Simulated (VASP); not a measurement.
HfCo:

```xyz
2
Lattice="3.1685 0.0000 0.0000 0.0000 3.1685 0.0000 0.0000 0.0000 3.1685" Properties=species:S:1:pos:R:3 pbc="T T T"
Hf    1.5842    1.5842    1.5842
Co    0.0000    0.0000    0.0000
```

```yaml
Program: VASP 6.6.1
Task: relaxation of cell and atoms
Functional: LDA
Potentials_or_basis: VASP PAW LDA potentials, release 64 (Hf_pv, Co)
Cutoff: 600 eV
k_mesh: 14 × 14 × 14
Occupations: gaussian, width 0.1 eV
Spin: collinear spin, ferromagnetic start
Starting_moments: "[0.0, 1.16] μB"
```

At the start: pressure -14.6 GPa; volume 15.90 Å³/atom.

**Question.** How do energy, volume and symmetry change on relaxing?

**Answer.** Over 8 steps the energy falls by 68.4 meV/atom and the volume is 14.53 Å³/atom (-8.6 %); space group Pm-3m (No. 221, to 0.1 Å) before and after; moment 0.00 μB per cell.

The path:
```csv
step,energy change (eV),largest force (eV/Å),pressure (GPa),volume (Å³)
1,0.0000,0.0000,-14.62,31.81
2,0.1660,0.0000,30.90,25.58
3,-0.1367,0.0000,-0.95,29.13
4,-0.1368,0.0000,0.24,29.01
5,-0.1368,0.0000,-0.19,29.06
6,-0.1368,0.0000,-0.18,29.06
7,-0.1368,0.0000,-0.15,29.06
8,-0.1368,0.0000,0.02,29.06
```

Final structure:
```
Hf Co
1.0
     3.07441    0.00000    0.00000
     0.00000    3.07441    0.00000
     0.00000    0.00000    3.07441
Hf Co
1 1
Direct
  0.50000 0.50000 0.50000
  0.00000 0.00000 0.00000
```

Caveat: the moments typed at the start vanished in this run.

Timing: the LDA cell relaxation behind this (2 atoms in its input) took 15 min of wall time on one MPI rank of AMD EPYC (Zen 3). Launch command: `mpirun -np 1 vasp_std > vasp.out`. The host was shared with other jobs.
